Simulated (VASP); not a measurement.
# MgO in VASP: notebook, part 2 of 3

VASP 6.6.1. The steps go on from the part before.

## 3. Single point, PBE+D3(BJ) (layers slid over each other)

Contents of INCAR:

```
PREC = Accurate ; ENCUT = 520
EDIFF = 1E-6 ; ISMEAR = 0
SIGMA = 0.05 ; LREAL = False
LASPH = True ; NELM = 120
ALGO = Normal ; ISIF = 2
LWAVE = False ; LCHARG = True
LDIPOL = True ; IDIPOL = 3
DIPOL = 0.5 0.5 0.365 ; GGA = PE
IVDW = 12 ; LELF = True
LVHAR = True ; LVACPOTAV = True
NBANDS = 16 ; GGA_COMPAT = False
NELMDL = -8
```

Contents of KPOINTS:

```
regular mesh
0
Gamma
  9 9 1
```

Contents of POSCAR:

```
MgO
1.0
    3.2945171183      0.0000000000      0.0000000000
   -1.6472585592      2.8531355176      0.0000000000
    0.0000000000      0.0000000000     17.5000000000
Mg O
2 2
Direct
    0.3333333333      0.6666666667      0.2571428571
    1.0000000000      0.0000000000      0.4725714286
    0.6666666667      0.3333333333      0.2571428571
    0.6666666667      0.3333333333      0.4725714286
```

Potentials or basis: VASP PAW PBE potentials, release 64 (Mg, O).

Started as:

```console
$ cat potpaw_PBE.64/Mg/POTCAR potpaw_PBE.64/O/POTCAR > POTCAR
$ mpirun -np 1 vasp_std > vasp.out
```

OUTCAR:

```text
PREC = Accurate
   ENCUT = 520
   EDIFF = 1E-6
   ISMEAR = 0
   LREAL = False
   LASPH = True
   NELM = 120
   ISIF = 2
   GGA = PE
   IVDW = 12
   NELMDL = -8
 IVDW          = 12

 ion  position               nearest neighbor table
   1  0.333  0.667  0.257-   3 1.90   3 1.90   3 1.90
   2  0.000  0.000  0.473-   4 1.90   4 1.90   4 1.90
   3  0.667  0.333  0.257-   1 1.90   1 1.90   1 1.90
   4  0.667  0.333  0.473-   2 1.90   2 1.90   2 1.90

  LATTYP: Found a hexagonal cell.
 ALAT       =     3.2945171183
 C/A-ratio  =     5.3118558416

  Lattice vectors:

 A1 = (   3.2945171183,   0.0000000000,   0.0000000000)
 A2 = (  -1.6472585592,   2.8531355176,   0.0000000000)
 A3 = (   0.0000000000,   0.0000000000,  17.5000000000)

Analysis of symmetry for initial positions (statically):
=====================================================================
 Subroutine PRICEL returns:
 Original cell was already a primitive cell.

 Routine SETGRP: Setting up the symmetry group for a
 hexagonal supercell.

 Subroutine GETGRP returns: Found 12 space group operations
 (whereof  6 operations were pure point group operations)
 out of a pool of 24 trial point group operations.

The static configuration has the point symmetry C_3v.
 The point group associated with its full space group is D_3d.

Analysis of symmetry for dynamics (positions and initial velocities):
=====================================================================
 Subroutine PRICEL returns:
 Original cell was already a primitive cell.

 Routine SETGRP: Setting up the symmetry group for a
 hexagonal supercell.

 Subroutine GETGRP returns: Found 12 space group operations
 (whereof  6 operations were pure point group operations)
 out of a pool of 24 trial point group operations.

The dynamic configuration has the point symmetry C_3v.
 The point group associated with its full space group is D_3d.

 Subroutine INISYM returns: Found 12 space group operations
 (whereof  6 operations are pure point group operations),
 and found     1 'primitive' translations

----------------------------------------------------------------------------------------

                                     Primitive cell

  volume of cell :     164.4948

  direct lattice vectors                    reciprocal lattice vectors
     3.294517118  0.000000000  0.000000000     0.303534620  0.175245794  0.000000000
    -1.647258559  2.853135518  0.000000000     0.000000000  0.350491589  0.000000000
     0.000000000  0.000000000 17.500000000     0.000000000  0.000000000  0.057142857

  length of vectors
     3.294517118  3.294517118 17.500000000     0.350491589  0.350491589  0.057142857

  position of ions in fractional coordinates (direct lattice)
     0.333333333  0.666666667  0.257142857
     0.000000000  0.000000000  0.472571429
     0.666666667  0.333333333  0.257142857
     0.666666667  0.333333333  0.472571429

  ion indices of the primitive-cell ions
   primitive index   ion index
                 1           1
                 2           2
                 3           3
                 4           4

----------------------------------------------------------------------------------------

 KPOINTS: regular mesh

Automatic generation of k-mesh.
 Grid dimensions read from file:
[... 34 lines left out ...]
   k-points           NKPTS =     12   k-points in BZ     NKDIM =     12   number of bands    NBANDS=     16
   number of dos      NEDOS =    301   number of ions     NIONS =      4
   total plane-waves  NPLWV = 109760
   dimension x,y,z NGX =    28 NGY =   28 NGZ =  140
   dimension x,y,z NGXF=    56 NGYF=   56 NGZF=  280
   ions per type =               2   2
   NGX,Y,Z   is equivalent  to a cutoff of  14.13, 14.13, 13.30 a.u.
   NGXF,Y,Z  is equivalent  to a cutoff of  28.26, 28.26, 26.60 a.u.
 SYSTEM =  unknown system
   PREC   = accura    normal or accurate (medium, high low for compatibility)
   ISTART =      0    job   : 0-new  1-cont  2-samecut
   ICHARG =      2    charge: 1-file 2-atom 10-const
   ISPIN  =      1    spin polarized calculation?
   LNONCOLLINEAR =      F non collinear calculations
   LSORBIT =      F    spin-orbit coupling
   LASPH  =      T    aspherical Exc in radial PAW
   ENCUT  =  520.0 eV  38.22 Ry    6.18 a.u.   6.13  6.13 32.54*2*pi/ulx,y,z
   NELM   =    120;   NELMIN=  2; NELMDL= -8     # of ELM steps
   EDIFF  = 0.1E-05   stopping-criterion for ELM
   LREAL  =      F    real-space projection
   EDIFFG = 0.1E-04   stopping-criterion for IOM
   NSW    =      0    number of steps for IOM
   IBRION =     -1    ionic relax: 0-MD 1-quasi-New 2-CG
   NFREE  =      0    steps in history (QN), initial steepest desc. (CG)
   ISIF   =      2    stress and relaxation
   ISYM   =      2    0-nonsym 1-usesym 2-fastsym
   POTIM  = 0.5000    time-step for ionic-motion
   TEBEG  =    0.0;   TEEND  =   0.0 temperature during run
   PSTRESS=    0.0 pullay stress
   NELECT =      16.0000    total number of electrons
   NUPDOWN=      -1.0000    fix difference up-down
   EMIN   =  10.00;   EMAX   =-10.00  energy-range for DOS
   EFERMI =   0.00;   METHOD = LEGACY
   ISMEAR =     0;   SIGMA  =   0.05  broadening in eV -4-tet -1-fermi 0-gaus
   EFERMI_NEDOS =   21; number of points for ismear=-14 and -15
   IALGO  =     38    algorithm
   IMIX   =      4    mixing-type and parameters
     AMIX     =   0.40;   BMIX     =  1.00
     AMIX_MAG =   1.60;   BMIX_MAG =  1.00
  volume/ion in A,a.u.               =      41.12       277.52
  Fermi-wavevector in a.u.,A,eV,Ry     =   0.752889  1.422753  7.712344  0.566841
  Thomas-Fermi vector in A             =   1.850203
   LORBIT       =      0    0 simple, 1 ext, 2 COOP (PROOUT), +10 PAW based schemes
   GGA     = PE    functional components
   LHFCALC =     F    Hartree Fock is set to
   AEXX    =    0.0000 exact exchange contribution
   IVDW    =    12    specifies the selected vdW correction
   LEPSILON=     F    determine dielectric tensor
   LRPA    =     F    only Hartree local field effects (RPA)
 non-spin polarized calculation
 Gauss-broadening in eV      SIGMA  =   0.05
  energy-cutoff  :      520.00
  volume of cell :      164.49
 maximum number of plane-waves:      4470
 NGX is ok and might be reduce to    28
   NGX = 13   NGY = 13   NGZ = 65

 dipolmoment           0.000000      0.000000     -0.000000 electrons x Angstroem

 number of electron      15.9999997 magnetization

 dipolmoment           0.000000      0.000000      0.000000 electrons x Angstroem

 Free energy of the ion-electron system (eV)
  ---------------------------------------------------
  ext. energy  EPLUGINS =         0.00000000
  ---------------------------------------------------
  free energy    TOTEN  =       -21.95644228 eV

  energy without entropy =      -21.95644228  energy(sigma->0) =      -21.95644228

 E-fermi :  -3.2307     XC(G=0):  -3.7948

 val. band max:       -3.5057189714   @ k =   0.3333   0.3333   0.0000
 cond. band min:      -0.6847427943   @ k =   0.0000   0.0000   0.0000
 fundamental gap:      2.8209761771
 Fermi energy:        -3.2306620984

 k-point     1 :       0.0000    0.0000    0.0000
  band No.  band energies     occupation
      1     -19.0326      2.00000
      2     -18.9981      2.00000
      3      -4.9731      2.00000
      4      -4.2925      2.00000
      5      -4.0063      2.00000
      6      -4.0063      2.00000
[... 205 lines left out ...]
      3      -5.3800      2.00000
      4      -5.3800      2.00000
      5      -5.2389      2.00000
      6      -5.2389      2.00000
[... 8 lines left out ...]
     15       6.7163      0.00000
     16       7.1514      0.00000

------------------------ aborting loop because EDIFF is reached ----------------------------------------

 Edisp (eV)   -0.44947

 E8    (eV) :    -0.1827

  FORCE on cell =-STRESS in cart. coord.  units (eV):
  Direction    XX          YY          ZZ          XY          YZ          ZX
  --------------------------------------------------------------------------------------
  -------------------------------------------------------------------------------------
  Total      -0.22036    -0.22036    -0.19694     0.00000    -0.00000     0.00000
  in kB      -2.14628    -2.14628    -1.91822     0.00000    -0.00000     0.00000
  external pressure =       -2.07 kB  Pullay stress =        0.00 kB

 VOLUME and BASIS-vectors are now :
 -----------------------------------------------------------------------------
  energy-cutoff  :      520.00
  volume of cell :      164.49
      direct lattice vectors                 reciprocal lattice vectors
     3.294517118  0.000000000  0.000000000     0.303534620  0.175245794  0.000000000
    -1.647258559  2.853135518  0.000000000     0.000000000  0.350491589  0.000000000
     0.000000000  0.000000000 17.500000000     0.000000000  0.000000000  0.057142857

 POSITION                                       TOTAL-FORCE (eV/Angst)
 -----------------------------------------------------------------------------------
     -0.00000      1.90209      4.50000         0.000000     -0.000000      0.076426
      0.00000      0.00000      8.27000        -0.000000      0.000000     -0.076426
      1.64726      0.95105      4.50000        -0.000000     -0.000000     -0.037147
      1.64726      0.95105      8.27000         0.000000      0.000000      0.037147
 -----------------------------------------------------------------------------------
    total drift:                               -0.000000      0.000000     -0.000037

  FREE ENERGIE OF THE ION-ELECTRON SYSTEM (eV)
  ---------------------------------------------------
  free  energy   TOTEN  =       -22.4059162458 eV

  energy  without entropy=      -22.4059162458  energy(sigma->0) =      -22.40591625

 vacuum level on the upper side and lower side of the slab         1.888         1.888
```

OSZICAR:

```text
N       E                     dE             d eps       ncg     rms          rms(c)
DAV:   1     0.118478823520E+03    0.11848E+03   -0.57393E+03   384   0.744E+02
DAV:   2    -0.100017662340E+02   -0.12848E+03   -0.11670E+03   592   0.177E+02
DAV:   3    -0.281884455665E+02   -0.18187E+02   -0.18067E+02   448   0.779E+01
[... 15 lines left out ...]
DAV:  19    -0.219563792435E+02   -0.11091E-03   -0.29682E-05   432   0.314E-02    0.837E-03
DAV:  20    -0.219564309040E+02   -0.51661E-04   -0.86001E-06   408   0.171E-02    0.102E-03
DAV:  21    -0.219564391953E+02   -0.82912E-05   -0.37327E-07   336   0.376E-03    0.778E-04
DAV:  22    -0.219564421838E+02   -0.29885E-05   -0.18816E-07   296   0.176E-03    0.402E-04
DAV:  23    -0.219564422848E+02   -0.10095E-06   -0.38039E-08   368   0.968E-04
   1 F= -.22405916E+02 E0= -.22405916E+02  d E =-.501446E-16
```

stdout:

```text
POSCAR found type information on POSCAR MgO
 POSCAR found :  2 types and       4 ions
 scaLAPACK will be used
 LDA part: xc-table for (Slater+PW92), standard interpolation
 POSCAR, INCAR and KPOINTS ok, starting setup
 FFT: planning ... GRIDC
 FFT: planning ... GRID_SOFT
 FFT: planning ... GRID
 WAVECAR not read
 entering main loop
 -----------------------------------------------------------------------------
|                                                                             |
|           W    W    AA    RRRRR   N    N  II  N    N   GGGG   !!!           |
|           W    W   A  A   R    R  NN   N  II  NN   N  G    G  !!!           |
|           W    W  A    A  R    R  N N  N  II  N N  N  G       !!!           |
|           W WW W  AAAAAA  RRRRR   N  N N  II  N  N N  G  GGG   !            |
|           WW  WW  A    A  R   R   N   NN  II  N   NN  G    G                |
|           W    W  A    A  R    R  N    N  II  N    N   GGGG   !!!           |
|                                                                             |
|     Did not find any points to average over, which means that no vacuum     |
|     field-free region was found. Please increase the size of  your cell     |
|     in the dimension of the dipole correction to obtain accurate            |
|     workfunction values.                                                    |
|                                                                             |
 -----------------------------------------------------------------------------
```

It took 3.3 min on 1 thread of Intel Xeon 8481C, shared host; peak memory 0.32 GiB.

What came out:

```
Free energy                : -22.4059 eV
Largest force              : 0.076 eV/Å
Band gap on the k mesh     : 2.82 eV (least direct gap 3.30 eV)
Dispersion energy per atom : -0.112 eV
```

Forces in eV/Å, atoms in the order of the input:
```
Mg   0.000  0.000  0.076
Mg   0.000  0.000 -0.076
O    0.000  0.000 -0.037
O    0.000  0.000  0.037
```

Caveat: the cell differs from its parent crystal (layers slid over each other).

[end of part 2 of 3]
